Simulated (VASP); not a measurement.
# Nd2ScCl2 (Cmmm) in VASP: single point with PBE

Aim: the single point of Nd2ScCl2 with PBE.

Everything below comes from runs of VASP 6.6.1. Logs are shortened: lines on timing, memory, paths and dates and some standing lists are left out, and cuts for length are marked.

## Step 1: The cell of the first run

Symmetry: Cmmm, No. 65, orthorhombic system. Conventional cell: a = 3.918 Å, b = 17.065 Å, c = 3.982 Å, α = 90.00°, β = 90.00°, γ = 90.00°. Within 4.1 Å of Nd (site symmetry m2m) lie 4 Cl at 2.88 Å and 4 Sc at 3.44 Å and 5 Nd at 3.92 to 4.02 Å. Sc (site symmetry mmm) has 2 Cl at 2.72 Å and 8 Nd at 3.44 Å within 3.6 Å. Within 3.7 Å of Cl (site symmetry m2m) lie 1 Sc at 2.72 Å and 4 Nd at 2.88 Å and 2 Cl at 3.65 Å.

The cell was built from a structure type or drawn by symmetry, and may not be a known phase.

## Step 2: Single point, PBE

Input file INCAR:

```
PREC = Accurate
ENCUT = 500
EDIFF = 1E-6
ISMEAR = 0
SIGMA = 0.1
LREAL = F
LASPH = T
NELM = 200
ALGO = Normal
ISIF = 2
LWAVE = F
LCHARG = T
GGA = PE
LELF = T
LVHAR = T
NBANDS = 32
GGA_COMPAT = F
LMAXMIX = 6
```

Input file KPOINTS:

```
Automatic mesh
0
Gamma
  10 10 10
```

Input file POSCAR:

```
Nd2ScCl2
1.0
    1.9591734094     -8.5324316464      0.0000000000
    1.9591734094      8.5324316464      0.0000000000
    0.0000000000      0.0000000000      3.9817995638
Nd Sc Cl
2 1 2
Direct
    0.3820941020      0.6179058980      0.5000000000
    0.6179058980      0.3820941020      0.5000000000
    0.0000000000      0.0000000000      0.0000000000
    0.1596087759      0.8403912241      0.0000000000
    0.8403912241      0.1596087759      0.0000000000
```

Potentials or basis: VASP PAW PBE potentials, release 64 (Nd_3, Sc_sv, Cl), 4f in core.

Launch:

```bash
$ cat potpaw_PBE.64/Nd_3/POTCAR potpaw_PBE.64/Sc_sv/POTCAR potpaw_PBE.64/Cl/POTCAR > POTCAR
$ mpirun -np 1 vasp_std > vasp.out
```

OUTCAR:

```text
PREC = Accurate
   ENCUT = 500
   EDIFF = 1E-6
   ISMEAR = 0
   LREAL = F
   LASPH = T
   NELM = 200
   ISIF = 2
   GGA = PE

 ion  position               nearest neighbor table
   1  0.382  0.618  0.500-   5 2.88   5 2.88   5 2.88   5 2.88   3 3.44   3 3.44   3 3.44   3 3.44

   2  0.618  0.382  0.500-   4 2.88   4 2.88   4 2.88   4 2.88   3 3.44   3 3.44   3 3.44   3 3.44

   3  0.000  0.000  0.000-   4 2.72   5 2.72   1 3.44   1 3.44   2 3.44   2 3.44   2 3.44   2 3.44
                             1 3.44   1 3.44
   4  0.160  0.840  0.000-   3 2.72   2 2.88   2 2.88   2 2.88   2 2.88
   5  0.840  0.160  0.000-   3 2.72   1 2.88   1 2.88   1 2.88   1 2.88

  LATTYP: Found a base centered orthorhombic cell.
 ALAT       =     3.9183468188
 B/A-ratio  =     4.3551181358
 C/A-ratio  =     1.0161937541

  Lattice vectors:

 A1 = (   1.9591734094,  -8.5324316464,   0.0000000000)
 A2 = (   1.9591734094,   8.5324316464,   0.0000000000)
 A3 = (   0.0000000000,   0.0000000000,   3.9817995638)

Analysis of symmetry for initial positions (statically):
=====================================================================
 Subroutine PRICEL returns:
 Original cell was already a primitive cell.

 Routine SETGRP: Setting up the symmetry group for a
 base centered orthorhombic supercell.

 Subroutine GETGRP returns: Found  8 space group operations
 (whereof  8 operations were pure point group operations)
 out of a pool of  8 trial point group operations.

The static configuration has the point symmetry D_2h.

Analysis of symmetry for dynamics (positions and initial velocities):
=====================================================================
 Subroutine PRICEL returns:
 Original cell was already a primitive cell.

 Routine SETGRP: Setting up the symmetry group for a
 base centered orthorhombic supercell.

 Subroutine GETGRP returns: Found  8 space group operations
 (whereof  8 operations were pure point group operations)
 out of a pool of  8 trial point group operations.

The dynamic configuration has the point symmetry D_2h.

 Subroutine INISYM returns: Found  8 space group operations
 (whereof  8 operations are pure point group operations),
 and found     1 'primitive' translations

----------------------------------------------------------------------------------------

                                     Primitive cell

  volume of cell :     133.1236

  direct lattice vectors                    reciprocal lattice vectors
     1.959173409 -8.532431646  0.000000000     0.255209670 -0.058599942  0.000000000
     1.959173409  8.532431646  0.000000000     0.255209670  0.058599942  0.000000000
     0.000000000  0.000000000  3.981799564     0.000000000  0.000000000  0.251142727

  length of vectors
     8.754470301  8.754470301  3.981799564     0.261850967  0.261850967  0.251142727

  position of ions in fractional coordinates (direct lattice)
     0.382094102  0.617905898  0.500000000
     0.617905898  0.382094102  0.500000000
     0.000000000  0.000000000  0.000000000
     0.159608776  0.840391224  0.000000000
     0.840391224  0.159608776  0.000000000

  ion indices of the primitive-cell ions
   primitive index   ion index
                 1           1
                 2           2
                 3           3
                 4           4
                 5           5

----------------------------------------------------------------------------------------

 KPOINTS: Automatic mesh

Automatic generation of k-mesh.
 Grid dimensions read from file:
 generate k-points for:   10   10   10

 Generating k-lattice:

  Cartesian coordinates                     Fractional coordinates (reciprocal lattice)
     0.025520967 -0.005859994  0.000000000     0.100000000 -0.000000000  0.000000000
     0.025520967  0.005859994  0.000000000    -0.000000000  0.100000000  0.000000000
     0.000000000  0.000000000  0.025114273     0.000000000  0.000000000  0.100000000

  Length of vectors
     0.026185097  0.026185097  0.025114273

  Shift w.r.t. Gamma in fractional coordinates (k-lattice)
     0.000000000  0.000000000  0.000000000

 Subroutine IBZKPT returns following result:
 ===========================================

 Found    186 irreducible k-points:

 Following reciprocal coordinates:
            Coordinates               Weight
  0.000000  0.000000  0.000000      1.000000
  0.100000  0.000000  0.000000      4.000000
  0.200000  0.000000  0.000000      4.000000
  0.300000  0.000000  0.000000      4.000000
  0.400000 -0.000000  0.000000      4.000000
  0.500000 -0.000000  0.000000      2.000000
[... 16 lines left out ...]
  0.300000  0.300000  0.000000      2.000000
  0.400000  0.300000  0.000000      4.000000
 [... further k-points ...]
   k-points           NKPTS =    186   k-points in BZ     NKDIM =    186   number of bands    NBANDS=     32
   number of dos      NEDOS =    301   number of ions     NIONS =      5
   total plane-waves  NPLWV = 122880
   dimension x,y,z NGX =    64 NGY =   64 NGZ =   30
   dimension x,y,z NGXF=   128 NGYF=  128 NGZF=   60
   ions per type =               2   1   2
   NGX,Y,Z   is equivalent  to a cutoff of  12.15, 12.15, 12.53 a.u.
   NGXF,Y,Z  is equivalent  to a cutoff of  24.31, 24.31, 25.05 a.u.
 SYSTEM =  unknown system
   PREC   = accura    normal or accurate (medium, high low for compatibility)
   ISTART =      0    job   : 0-new  1-cont  2-samecut
   ICHARG =      2    charge: 1-file 2-atom 10-const
   ISPIN  =      1    spin polarized calculation?
   LNONCOLLINEAR =      F non collinear calculations
   LSORBIT =      F    spin-orbit coupling
   LASPH  =      T    aspherical Exc in radial PAW
   ENCUT  =  500.0 eV  36.75 Ry    6.06 a.u.  15.96 15.96  7.26*2*pi/ulx,y,z
   NELM   =    200;   NELMIN=  2; NELMDL= -5     # of ELM steps
   EDIFF  = 0.1E-05   stopping-criterion for ELM
   LREAL  =      F    real-space projection
   EDIFFG = 0.1E-04   stopping-criterion for IOM
   NSW    =      0    number of steps for IOM
   IBRION =     -1    ionic relax: 0-MD 1-quasi-New 2-CG
   NFREE  =      0    steps in history (QN), initial steepest desc. (CG)
   ISIF   =      2    stress and relaxation
   ISYM   =      2    0-nonsym 1-usesym 2-fastsym
   POTIM  = 0.5000    time-step for ionic-motion
   TEBEG  =    0.0;   TEEND  =   0.0 temperature during run
   PSTRESS=    0.0 pullay stress
   NELECT =      47.0000    total number of electrons
   NUPDOWN=      -1.0000    fix difference up-down
   EMIN   =  10.00;   EMAX   =-10.00  energy-range for DOS
   EFERMI =   0.00;   METHOD = LEGACY
   ISMEAR =     0;   SIGMA  =   0.10  broadening in eV -4-tet -1-fermi 0-gaus
   EFERMI_NEDOS =   21; number of points for ismear=-14 and -15
   IALGO  =     38    algorithm
   IMIX   =      4    mixing-type and parameters
     AMIX     =   0.40;   BMIX     =  1.00
     AMIX_MAG =   1.60;   BMIX_MAG =  1.00
  volume/ion in A,a.u.               =      26.62       179.67
  Fermi-wavevector in a.u.,A,eV,Ry     =   1.157060  2.186526 18.215304  1.338787
  Thomas-Fermi vector in A             =   2.293674
   LORBIT       =      0    0 simple, 1 ext, 2 COOP (PROOUT), +10 PAW based schemes
   GGA     = PE    functional components
   LHFCALC =     F    Hartree Fock is set to
   AEXX    =    0.0000 exact exchange contribution
   IVDW    =     0    specifies the selected vdW correction
   LEPSILON=     F    determine dielectric tensor
   LRPA    =     F    only Hartree local field effects (RPA)
 non-spin polarized calculation
 Gauss-broadening in eV      SIGMA  =   0.10
  energy-cutoff  :      500.00
  volume of cell :      133.12
 maximum number of plane-waves:      3413
   NGX = 31   NGY = 31   NGZ = 15

 number of electron      47.0000000 magnetization

 Free energy of the ion-electron system (eV)
  ---------------------------------------------------
  ext. energy  EPLUGINS =         0.00000000
  ---------------------------------------------------
  free energy    TOTEN  =       -24.59839130 eV

  energy without entropy =      -24.57953607  energy(sigma->0) =      -24.58896369

 E-fermi :   4.8986     XC(G=0):  -9.5902

 val. band max:        4.8946336879   @ k =  -0.4000   0.2000   0.5000
 cond. band min:       4.9002978769   @ k =   0.3000   0.3000   0.1000
 fundamental gap:      0.0056641890
 Fermi energy:         4.8986163534

 k-point     1 :       0.0000    0.0000    0.0000
  band No.  band energies     occupation
      1     -44.7606      2.00000
      2     -33.5600      2.00000
      3     -33.5539      2.00000
      4     -23.5494      2.00000
      5     -23.3329      2.00000
      6     -23.3170      2.00000
[... 24 lines left out ...]
     31       6.5879      0.00000
     32       6.6756      0.00000

 k-point     2 :       0.1000    0.0000    0.0000
  band No.  band energies     occupation
      1     -44.7604      2.00000
      2     -33.5579      2.00000
      3     -33.5518      2.00000
      4     -23.5494      2.00000
      5     -23.3326      2.00000
      6     -23.3200      2.00000
[... 24 lines left out ...]
     31       6.7426      0.00000
     32       7.0072      0.00000

 k-point     3 :       0.2000    0.0000    0.0000
  band No.  band energies     occupation
      1     -44.7600      2.00000
      2     -33.5523      2.00000
      3     -33.5462      2.00000
      4     -23.5495      2.00000
      5     -23.3317      2.00000
      6     -23.3279      2.00000
[... 24 lines left out ...]
     31       7.1974      0.00000
     32       7.2405      0.00000

 k-point     4 :       0.3000    0.0000    0.0000
  band No.  band energies     occupation
      1     -44.7595      2.00000
      2     -33.5453      2.00000
      3     -33.5392      2.00000
      4     -23.5495      2.00000
      5     -23.3376      2.00000
      6     -23.3306      2.00000
[... 24 lines left out ...]
     31       6.8843      0.00000
     32       7.4763      0.00000

 k-point     5 :       0.4000   -0.0000    0.0000
  band No.  band energies     occupation
      1     -44.7590      2.00000
      2     -33.5396      2.00000
      3     -33.5336      2.00000
      4     -23.5496      2.00000
      5     -23.3455      2.00000
      6     -23.3297      2.00000
[... 584 lines left out ...]
     31       6.9071      0.00000
     32       7.0037      0.00000

 k-point    22 :      -0.2000    0.2000    0.0000
  band No.  band energies     occupation
      1     -44.7606      2.00000
      2     -33.5598      2.00000
      3     -33.5542      2.00000
      4     -23.5494      2.00000
      5     -23.3329      2.00000
      6     -23.3170      2.00000
[... 24 lines left out ...]
     31       6.6966      0.00000
     32       6.7566      0.00000

 k-point    23 :       0.3000    0.3000    0.0000
  band No.  band energies     occupation
      1     -44.7590      2.00000
      2     -33.5394      2.00000
      3     -33.5337      2.00000
      4     -23.5496      2.00000
      5     -23.3455      2.00000
      6     -23.3297      2.00000
[... 24 lines left out ...]
     31       7.3440      0.00000
     32       7.5696      0.00000

 k-point    24 :       0.4000    0.3000    0.0000
  band No.  band energies     occupation
      1     -44.7595      2.00000
      2     -33.5449      2.00000
      3     -33.5396      2.00000
      4     -23.5495      2.00000
      5     -23.3376      2.00000
      6     -23.3306      2.00000
[... 24 lines left out ...]
     31       7.0598      0.00000
     32       7.3081      0.00000

 [... further k-points ...]

------------------------ aborting loop because EDIFF is reached ----------------------------------------

  FORCE on cell =-STRESS in cart. coord.  units (eV):
  Direction    XX          YY          ZZ          XY          YZ          ZX
  --------------------------------------------------------------------------------------
  -------------------------------------------------------------------------------------
  Total        0.1505989      0.1017051      0.1552019      0.0000000      0.0000000      0.0000000
  in kB        1.8124974      1.2240477      1.8678952      0.0000000      0.0000000      0.0000000
  external PRESSURE =       1.6348134 kB  Pullay stress =       0.0000000 kB

 VOLUME and BASIS-vectors are now :
 -----------------------------------------------------------------------------
  energy-cutoff  :      500.00
  volume of cell :      133.12
      direct lattice vectors                 reciprocal lattice vectors
     1.959173409 -8.532431646  0.000000000     0.255209670 -0.058599942  0.000000000
     1.959173409  8.532431646  0.000000000     0.255209670  0.058599942  0.000000000
     0.000000000  0.000000000  3.981799564     0.000000000  0.000000000  0.251142727

 POSITION                                       TOTAL-FORCE (eV/Angst)
 -----------------------------------------------------------------------------------
      1.95917      2.01205      1.99090        -0.000000      0.027481      0.000000
      1.95917     -2.01205      1.99090        -0.000000     -0.027481     -0.000000
      0.00000      0.00000      0.00000         0.000000      0.000000     -0.000000
      1.95917      5.80873      0.00000        -0.000000     -0.011723      0.000000
      1.95917     -5.80873      0.00000        -0.000000      0.011723     -0.000000
 -----------------------------------------------------------------------------------
    total drift:                               -0.000000     -0.000000      0.000000

  FREE ENERGIE OF THE ION-ELECTRON SYSTEM (eV)
  ---------------------------------------------------
  free  energy   TOTEN  =       -24.5983913011 eV

  energy  without entropy=      -24.5795360725  energy(sigma->0) =      -24.58896369
```

Run time: 9.8 min. Hardware: 1 thread of Intel Xeon 6975P-C (Granite Rapids), shared host; peak memory 0.85 GiB.

What came out:

| Property | Result |
| --- | --- |
| Free energy | -24.5984 eV |
| Pressure | 0.2 GPa |
| Largest force | 0.027 eV/Å |
| Band gap on the k mesh | zero (an odd number of electrons rules out a gap without spin polarisation) |

Forces on the atoms (eV/Å):
```
Nd   0.000  0.027  0.000
Nd   0.000 -0.027  0.000
Sc   0.000  0.000  0.000
Cl   0.000 -0.012  0.000
Cl   0.000  0.012  0.000
```

Caveat: spin-orbit coupling is left out, which moves the levels of the heavy elements; the 4f electrons are frozen in the core, so they carry no moment and show no levels; an odd number of electrons without spin polarisation forces a metal; a magnetic or distorted state may lie lower; the run has no spin polarisation. Spin polarisation is off, so any magnetic state and its effect on volume and gap are missing.
